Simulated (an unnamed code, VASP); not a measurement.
# GaAs: VASP beside the unnamed code

```
Ga As
1.0
     0.00000    2.83308    2.83308
     2.83308    0.00000    2.83308
     2.83308    2.83308    0.00000
Ga As
1 1
Direct
  0.00000 0.00000 0.00000
  0.25000 0.25000 0.25000
```

Alike in both runs: task single point; functional HF; k mesh 6 × 6 × 6; no spin polarisation.

|  | VASP | unnamed code |
| --- | --- | --- |
| version | VASP 6.6.1 | unnamed code |
| potentials or method | VASP PAW PBE potentials, release 64 (Ga_d, As) | plane waves, PAW |
| plane-wave cutoff (eV) | 520 | 420 |
| occupations | gaussian, width 0.01 eV | fixed |
| valence electrons in the cell | 18 | 28 |

The unnamed code gave:

* gap on the k mesh at the Fermi level (eV): 7.12
* pressure (GPa): 4.1

Question: Which values does VASP return?

Answer: gap on the k mesh at the Fermi level (eV): 7.28; pressure (GPa): 2.8.

VASP's potentials were made for PBE, not for HF. VASP's potentials hold 18 valence electrons a cell and the unnamed code's 28, so a difference there can come from the potentials and not from the codes. The unnamed code's warnings: stress exchange threshold loose, stress scf threshold loose.

Cost of the runs:

- unnamed code: 47 s of wall time on 2 threads (processor not recorded), started by `dft run input.yaml --threads 2 --pin off --max-ram 2211MiB --backend cpu --events-out ev --progress --plain --runs-dir out`.

Each run was timed once on a host shared with other jobs, which can slow it. A time includes anything else that the run computed. The unnamed code was a development build.
